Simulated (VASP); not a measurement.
Set up this calculation in VASP 6.6.1, as the native input.

| Item | Value |
| --- | --- |
| Task | single point |
| Functional | LDA |
| Potentials or basis | VASP PAW LDA potentials, release 64 (Mn_pv, O) |
| Cutoff | 520 eV |
| k mesh | 11 × 11 × 6 |
| Occupations | fermi-dirac, width 0.03 eV |
| Spin | collinear spin, ferromagnetic start |
| Starting moments | [1.0, 0.0, 0.0] μB |
| Dipole correction | no |
| Further INCAR settings | ALGO = Normal; EDIFF = 1e-07; NBANDS = 24 |

The structure of MnO2 lies in POSCAR:

```
MnO2
1.0
    2.6737290748      0.0000000000      0.0000000000
   -1.3368645374      2.3155173016      0.0000000000
    0.0000000000      0.0000000000      4.3068408523
Mn O
1 2
Direct
    0.0000000000      0.0000000000      0.5000000000
    0.6666666667      0.3333333333      0.2937074300
    0.3333333333      0.6666666667      0.7062925700
```

One way to write it, as run:

INCAR

```
PREC = Accurate
ENCUT = 520
EDIFF = 1E-7
ISMEAR = -1
SIGMA = 0.03
LREAL = F
LASPH = T
NELM = 150
ALGO = Normal
ISIF = 2
LWAVE = F
LCHARG = F
ISPIN = 2
MAGMOM = 1 0 0
LORBIT = 11
LMAXMIX = 4
GGA = CA
NBANDS = 24
```

KPOINTS

```
Automatic mesh
0
Gamma
  11 11 6
```

Potentials or basis: VASP PAW LDA potentials, release 64 (Mn_pv, O).

The run is started by

```sh
$ cat potpaw_LDA.64/Mn_pv/POTCAR potpaw_LDA.64/O/POTCAR > POTCAR
$ mpirun -np 1 vasp_std > vasp.out
```

Results of the run:

```json
{
 "Pressure": "37.8 GPa",
 "Largest force": "2.909 eV/Å",
 "Net moment": "0.00 μB per cell",
 "Valence electrons inside the program's atomic spheres": "Mn 12.44; O 5.06"
}
```

Caveat: the stress differs along the axes, from 30 to 42 GPa; the moments typed at the start vanished in this run; forces of over 1 eV/Å act on the atoms, so gaps and moduli don't describe the material at rest.

Wall time 79 s on 1 thread of AMD EPYC 9R45 96-Core Processor (Zen 5) (shared host), peak memory 0.16 GiB.
